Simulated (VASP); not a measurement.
A run of VASP 6.6.1:

INCAR

```
  ALGO = Normal
  EDIFF = 1E-6
  ENCUT = 520
  GGA = PE
  ISIF = 2
  ISMEAR = -1
  LASPH = True
  LCHARG = False
  LREAL = False
  LWAVE = False
  NBANDS = 45
  NELM = 100
  PREC = Accurate
  SIGMA = 0.1
```

KPOINTS

```
k-points
0
Gamma
  6 6 6
```

The input POSCAR:

```
NaCd4P3
1.0
    2.1516030000      3.7266790000      0.0000000000
   -2.1516030000      3.7266790000      0.0000000000
    0.0000000000     -2.4844530000     10.8454400000
Na Cd P
1 4 3
Direct
    0.5000000000      0.5000000000      0.5000000000
    0.0956800000      0.0956800000      0.2870400000
    0.9043200000      0.9043200000      0.7129600000
    0.2990800000      0.2990800000      0.8972400000
    0.7009200000      0.7009200000      0.1027600000
    0.2205300000      0.2205300000      0.6615900000
    0.7794700000      0.7794700000      0.3384100000
    0.0000000000      0.0000000000      0.0000000000
```

Potentials or basis: VASP PAW PBE potentials, release 64 (Na_pv, Cd, P).

The run is started by

```console
$ cat potpaw_PBE.64/Na_pv/POTCAR potpaw_PBE.64/Cd/POTCAR potpaw_PBE.64/P/POTCAR > POTCAR
$ mpirun -np 1 vasp_std > vasp.out
```

Hardware: 1 thread of AMD EPYC (Zen 3), with other jobs on the host.

Problem. How long does it take, and how much memory?

Solution. It took 7.2 min on 1 thread of AMD EPYC (Zen 3) (shared host), peak memory 0.36 GiB. Counts: scf iterations 15, k points 32.
